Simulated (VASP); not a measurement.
ZnSe: G0W0 quasiparticle levels with PBE

ZnSe:

```
Zn Se
1.0
     0.00000    2.83242    2.83242
     2.83242    0.00000    2.83242
     2.83242    2.83242    0.00000
Zn Se
1 1
Direct
  0.00000 0.00000 0.00000
  0.25000 0.25000 0.25000
```

```
Program                         : VASP 6.6.1
Task                            : G0W0 quasiparticle levels
Functional                      : PBE
Potentials or basis             : VASP PAW PBE potentials, release 64 (Zn_GW, Se_GW)
Cutoff                          : 500 eV
k mesh                          : 8 × 8 × 8
Occupations                     : gaussian, width 0.01 eV
Spin                            : no spin polarisation
Dipole correction               : no
GW scheme                       : G0W0
GW iterations                   : 1
Cutoff of the response function : 150
Frequency points                : 48
Empty bands                     : 60
Further INCAR settings          : ALGO = EVGW0; EDIFF = 1e-08; NBANDS = 69
```

```
Quasiparticle gap                                   : 2.46 eV
Least direct quasiparticle gap                      : 2.46 eV
Band gap of the starting levels on the mesh         : 1.28 eV
Least direct gap of the starting levels on the mesh : 1.28 eV
```

Wall time 29 min on 1 thread of Intel(R) Xeon(R) 6975P-C (Granite Rapids) (shared host), peak memory 1.3 GiB.

Caveat: bands, screening cutoff and mesh are small and nothing is extrapolated, so the quasiparticle values aren't converged.
